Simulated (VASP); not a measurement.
# NiO in VASP: notebook

NiO is run at these levels: PBEsol; tasks: single point.

Program: VASP 6.6.1. These are calculated values, not measurements. Logs are shortened: lines on timing, memory, paths and dates and some standing lists are left out, and cuts for length are marked.

### Step 1. The cell of the first run

Symmetry: F-43m, No. 216, cubic system. Conventional cell: a = 4.455 Å, b = 4.455 Å, c = 4.455 Å, α = 90.00°, β = 90.00°, γ = 90.00°. Ni (site symmetry -43m) has 4 O at 1.93 Å within 2.6 Å. O (site symmetry -43m) has 4 Ni at 1.93 Å within 2.6 Å.

### Step 2. Single point, PBEsol, collinear spin, ferromagnetic start (11.06 Å³/atom)

The input, INCAR:

```
PREC = Accurate ; ENCUT = 520
EDIFF = 1E-6 ; ISMEAR = 0
SIGMA = 0.05 ; LREAL = F
LASPH = T ; NELM = 150
ALGO = Normal ; ISIF = 2
LWAVE = F ; LCHARG = T
ISPIN = 2 ; MAGMOM = 1.47 0
LORBIT = 11 ; LMAXMIX = 4
GGA = PS ; LELF = T
LVHAR = T ; NBANDS = 19
```

The input, KPOINTS:

```
regular mesh
0
Gamma
  12 12 12
```

The input, POSCAR:

```
NiO
1.0
    0.0000000000      2.2277084850      2.2277084850
    2.2277084850      0.0000000000      2.2277084850
    2.2277084850      2.2277084850      0.0000000000
Ni O
1 1
Direct
    0.0000000000      0.0000000000      0.0000000000
    0.2500000000      0.2500000000      0.2500000000
```

Potentials or basis: VASP PAW PBE potentials, release 64 (Ni, O).

The run is started by

```bash
cat potpaw_PBE.64/Ni/POTCAR potpaw_PBE.64/O/POTCAR > POTCAR
mpirun -np 1 vasp_std > vasp.out
```

OUTCAR:

```text
PREC = Accurate
   ENCUT = 520
   EDIFF = 1E-6
   ISMEAR = 0
   LREAL = F
   LASPH = T
   NELM = 150
   ISIF = 2
   ISPIN = 2
   LORBIT = 11
   GGA = PS

 ion  position               nearest neighbor table
   1  0.000  0.000  0.000-   2 1.93   2 1.93   2 1.93   2 1.93
   2  0.250  0.250  0.250-   1 1.93   1 1.93   1 1.93   1 1.93

  LATTYP: Found a face centered cubic cell.
 ALAT       =     4.4554169700

  Lattice vectors:

 A1 = (   0.0000000000,   2.2277084850,   2.2277084850)
 A2 = (   2.2277084850,   0.0000000000,   2.2277084850)
 A3 = (   2.2277084850,   2.2277084850,   0.0000000000)

Analysis of symmetry for initial positions (statically):
=====================================================================
 Subroutine PRICEL returns:
 Original cell was already a primitive cell.

 Routine SETGRP: Setting up the symmetry group for a
 face centered cubic supercell.

 Subroutine GETGRP returns: Found 24 space group operations
 (whereof 24 operations were pure point group operations)
 out of a pool of 48 trial point group operations.

The static configuration has the point symmetry T_d .

Analysis of symmetry for dynamics (positions and initial velocities):
=====================================================================
 Subroutine PRICEL returns:
 Original cell was already a primitive cell.

 Routine SETGRP: Setting up the symmetry group for a
 face centered cubic supercell.

 Subroutine GETGRP returns: Found 24 space group operations
 (whereof 24 operations were pure point group operations)
 out of a pool of 48 trial point group operations.

The dynamic configuration has the point symmetry T_d .

Analysis of structural, dynamic, and magnetic symmetry:
=====================================================================
 Subroutine PRICEL returns:
 Original cell was already a primitive cell.

 Routine SETGRP: Setting up the symmetry group for a
 face centered cubic supercell.

 Subroutine GETGRP returns: Found 24 space group operations
 (whereof 24 operations were pure point group operations)
 out of a pool of 48 trial point group operations.

The overall configuration has the point symmetry T_d .

 Subroutine INISYM returns: Found 24 space group operations
 (whereof 24 operations are pure point group operations),
 and found     1 'primitive' translations

----------------------------------------------------------------------------------------
[... 113 lines left out ...]
     AMIX_MAG =   1.60;   BMIX_MAG =  1.00
  volume/ion in A,a.u.               =      11.06        74.61
  Fermi-wavevector in a.u.,A,eV,Ry     =   1.469760  2.777444 29.391236  2.160195
  Thomas-Fermi vector in A             =   2.585099
   LORBIT       =     11    0 simple, 1 ext, 2 COOP (PROOUT), +10 PAW based schemes
   GGA     = PS    functional components
   LHFCALC =     F    Hartree Fock is set to
   AEXX    =    0.0000 exact exchange contribution
   IVDW    =     0    specifies the selected vdW correction
   LEPSILON=     F    determine dielectric tensor
   LRPA    =     F    only Hartree local field effects (RPA)
 spin polarized calculation
 Gauss-broadening in eV      SIGMA  =   0.05
  energy-cutoff  :      520.00
  volume of cell :       22.11
 maximum number of plane-waves:       609
   NGX = 11   NGY = 11   NGZ = 11

 number of electron      16.0000010 magnetization       1.7828862

 Free energy of the ion-electron system (eV)
  ---------------------------------------------------
  ext. energy  EPLUGINS =         0.00000000
  ---------------------------------------------------
  free energy    TOTEN  =       -12.48508725 eV

  energy without entropy =      -12.48318888  energy(sigma->0) =      -12.48413806

 E-fermi :   5.5973     XC(G=0): -11.6052

 val. band max:        5.5949266220   @ k =  -0.1667   0.2500   0.0833
 cond. band min:       5.6233170840   @ k =  -0.4167   0.4167   0.0000
 fundamental gap:      0.0283904620
 Fermi energy:         5.5972848878

 spin component 1

 k-point     1 :       0.0000    0.0000    0.0000
  band No.  band energies     occupation
      1     -14.4135      1.00000
      2      -0.4602      1.00000
      3      -0.4602      1.00000
      4      -0.4602      1.00000
      5       3.2320      1.00000
      6       3.2320      1.00000
[... 517 lines left out ...]
     18      32.7126      0.00000
     19      33.2786      0.00000

 [... further k-points ...]

 spin component 2

 k-point     1 :       0.0000    0.0000    0.0000
  band No.  band energies     occupation
      1     -13.8558      1.00000
      2       0.4496      1.00000
      3       0.4496      1.00000
      4       0.4496      1.00000
      5       4.3137      1.00000
      6       4.3137      1.00000
[... 517 lines left out ...]
     18      32.9754      0.00000
     19      33.6091      0.00000

 [... further k-points ...]

------------------------ aborting loop because EDIFF is reached ----------------------------------------

  FORCE on cell =-STRESS in cart. coord.  units (eV):
  Direction    XX          YY          ZZ          XY          YZ          ZX
  --------------------------------------------------------------------------------------
  -------------------------------------------------------------------------------------
  Total       -0.7984935     -0.7984935     -0.7984935     -0.0000000      0.0000000     -0.0000000
  in kB      -57.8597975    -57.8597975    -57.8597975     -0.0000000      0.0000000     -0.0000000
  external PRESSURE =     -57.8597975 kB  Pullay stress =       0.0000000 kB

 VOLUME and BASIS-vectors are now :
 -----------------------------------------------------------------------------
  energy-cutoff  :      520.00
  volume of cell :       22.11
      direct lattice vectors                 reciprocal lattice vectors
     0.000000000  2.227708485  2.227708485    -0.224445884  0.224445884  0.224445884
     2.227708485  0.000000000  2.227708485     0.224445884 -0.224445884  0.224445884
     2.227708485  2.227708485  0.000000000     0.224445884  0.224445884 -0.224445884

 POSITION                                       TOTAL-FORCE (eV/Angst)
 -----------------------------------------------------------------------------------
      0.00000      0.00000      0.00000         0.000000     -0.000000     -0.000000
      1.11385      1.11385      1.11385        -0.000000      0.000000      0.000000
 -----------------------------------------------------------------------------------
    total drift:                                0.000000      0.000000      0.000000

  FREE ENERGIE OF THE ION-ELECTRON SYSTEM (eV)
  ---------------------------------------------------
  free  energy   TOTEN  =       -12.4850872488 eV

  energy  without entropy=      -12.4831888809  energy(sigma->0) =      -12.48413806

 total charge

# of ion       s       p       d       tot
------------------------------------------
    1        0.390   0.500   8.261   9.151
    2        1.552   3.398   0.000   4.950
--------------------------------------------------
tot          1.941   3.898   8.261  14.101

 magnetization (x)

# of ion       s       p       d       tot
------------------------------------------
    1        0.004   0.039   1.355   1.398
    2        0.016   0.318   0.000   0.333
--------------------------------------------------
tot          0.019   0.357   1.355   1.732
```

OSZICAR:

```text
N       E                     dE             d eps       ncg     rms          rms(c)
DAV:   1     0.886627733502E+02    0.88663E+02   -0.70270E+03  5672   0.990E+02
DAV:   2    -0.915549700513E+01   -0.97818E+02   -0.85039E+02  5674   0.234E+02
DAV:   3    -0.152426236891E+02   -0.60871E+01   -0.58598E+01  6309   0.601E+01
DAV:   4    -0.153069134752E+02   -0.64290E-01   -0.64231E-01  6073   0.596E+00
DAV:   5    -0.153081364507E+02   -0.12230E-02   -0.12229E-02  6097   0.834E-01    0.177E+01
DAV:   6    -0.148445631320E+02    0.46357E+00   -0.22016E+01  6216   0.770E+01    0.245E+01
DAV:   7    -0.125246408619E+02    0.23199E+01   -0.96437E+00  6273   0.614E+01    0.688E+00
DAV:   8    -0.124941565910E+02    0.30484E-01   -0.30268E-01  6222   0.501E+00    0.340E+00
DAV:   9    -0.124858277155E+02    0.83289E-02   -0.34634E-02  7677   0.246E+00    0.937E-01
DAV:  10    -0.124852519882E+02    0.57573E-03   -0.35768E-03  6857   0.726E-01    0.282E-01
DAV:  11    -0.124850637736E+02    0.18821E-03   -0.20006E-03  7162   0.695E-01    0.547E-02
DAV:  12    -0.124850755522E+02   -0.11779E-04   -0.18124E-04  5646   0.124E-01    0.390E-02
DAV:  13    -0.124850980555E+02   -0.22503E-04   -0.47319E-05  6222   0.776E-02    0.287E-02
DAV:  14    -0.124850865101E+02    0.11545E-04   -0.74050E-06  6748   0.313E-02    0.956E-03
DAV:  15    -0.124850872488E+02   -0.73879E-06   -0.33116E-06  5955   0.167E-02
   1 F= -.12485087E+02 E0= -.12484138E+02  d E =-.189837E-02  mag=     1.7841
```

Wall time 30 s (1 thread of Intel Xeon Platinum 8488C (Sapphire Rapids), shared host); peak memory 0.18 GiB.

What came out:

| Property | Result |
| --- | --- |
| Free energy | -12.4851 eV |
| Pressure | -5.8 GPa |
| Net moment | 1.78 μB per cell |
| Site moments | Ni +1.40; O +0.33 μB |
| Valence electrons inside the program's atomic spheres | Ni 9.15; O 4.95 |

Caveat: the cell stands under tension; the PAW data sets were made with another functional, which shifts forces and pressure a little; a cell with one magnetic atom can't hold antiferromagnetic order, which such compounds often take; semilocal functionals often make such compounds metallic where correlation or magnetic order opens a gap, which also shifts bond lengths. With open d or f shells a metallic result of PBEsol can be an artefact of self-interaction; +U or a hybrid may open a gap.

### Step 3. Single point, PBEsol, collinear spin, ferromagnetic start

This run uses another cell than the first one, of 10.63 Å³/atom.

The input, INCAR:

```
SYSTEM = NiO
  ALGO = Normal
  EDIFF = 1E-6
  ENCUT = 520
  GGA = PS
  ISIF = 2
  ISMEAR = 0
  ISPIN = 2
  LASPH = .TRUE.
  LCHARG = .FALSE.
  LMAXMIX = 4
  LORBIT = 11
  LREAL = .FALSE.
  LWAVE = .FALSE.
  MAGMOM = 1.44 0
  NBANDS = 19
  NELM = 150
  PREC = Accurate
  SIGMA = 0.05
```

The input, KPOINTS:

```
k-points
0
G
  12 12 12
  0 0 0
```

The input, POSCAR:

```
NiO
1.0
    0.0000000000      2.2207616702      2.2207616702
    2.1987739309      0.0219877393      2.1987739309
    2.1987739309      2.1987739309      0.0219877393
Ni O
1 1
Direct
    0.0000000000      0.0000000000      0.0000000000
    0.2500000000      0.2500000000      0.2500000000
```

Potentials or basis: VASP PAW PBE potentials, release 64 (Ni, O).

The run is started by

```bash
cat potpaw_PBE.64/Ni/POTCAR potpaw_PBE.64/O/POTCAR > POTCAR
mpirun -np 1 vasp_std > vasp.out
```

Run time: 1.7 min. Hardware: 1 thread of Intel Xeon Platinum 8488C (Sapphire Rapids), shared host; peak memory 0.28 GiB.

The run converged. Its results:

```
Free energy                                           : -12.4969 eV
Pressure                                              : 0.2 GPa
Largest force                                         : 0.165 eV/Å
Net moment                                            : 1.69 μB per cell
Site moments                                          : Ni +1.33; O +0.31 μB
Valence electrons inside the program's atomic spheres : Ni 9.24; O 4.97
```

Forces on the atoms (eV/Å):
```
Ni   0.165  0.000  0.000
O   -0.165  0.000  0.000
```

Stress tensor (GPa, compression positive):
```
 0.16  0.00  0.00
 0.00  0.16 -2.03
 0.00 -2.03  0.16
```

Levels at points of the mesh, in eV from the Fermi level:
Spin up:
| k point | band 5 | band 6 | band 7 | band 8 | band 9 | band 10 | band 11 | band 12 | band 13 | band 14 |
| --- | --- | --- | --- | --- | --- | --- | --- | --- | --- | --- |
| (0.00, 0.00, 0.00) | -2.42 | -2.42 | 0.39 | 0.40 | 0.43 | 0.47 | 14.28 | 14.58 | 14.89 | 20.93 |
| (0.50, 0.00, 0.00) | -2.42 | -2.33 | -2.32 | -0.49 | -0.45 | 6.04 | 7.37 | 14.10 | 14.28 | 18.24 |
| (0.00, 0.50, 0.00) | -2.47 | -2.33 | -2.32 | -0.54 | -0.50 | 5.99 | 7.58 | 13.86 | 14.05 | 18.06 |
| (0.50, 0.50, 0.00) | -3.13 | -2.11 | -1.74 | -1.73 | -1.70 | 5.46 | 10.45 | 11.25 | 14.98 | 14.99 |
| (0.00, 0.50, 0.50) | -3.13 | -2.11 | -1.80 | -1.71 | -1.66 | 5.45 | 10.46 | 11.26 | 14.75 | 15.21 |
Spin down:
```
           k point  band 4  band 5  band 6  band 7  band 8  band 9  band 10  band 11
(0.00, 0.00, 0.00)   -5.46   -1.38   -1.38    0.73    1.76    1.78     1.81    14.51
(0.50, 0.00, 0.00)   -5.19   -1.20   -1.19   -0.89    0.82    0.87     6.30     7.84
(0.00, 0.50, 0.00)   -5.18   -1.19   -1.18   -0.93    0.75    0.81     6.26     8.05
(0.50, 0.50, 0.00)   -4.81   -1.82   -1.03   -0.73   -0.23   -0.23     5.93    10.95
(0.00, 0.50, 0.50)   -4.81   -1.82   -1.03   -0.73   -0.30   -0.17     5.92    10.95
```

Caveat: the PAW data sets were made with another functional, which shifts forces and pressure a little; a cell with one magnetic atom can't hold antiferromagnetic order, which such compounds often take; semilocal functionals often make such compounds metallic where correlation or magnetic order opens a gap, which also shifts bond lengths. With open d or f shells a metallic result of PBEsol can be an artefact of self-interaction; +U or a hybrid may open a gap.
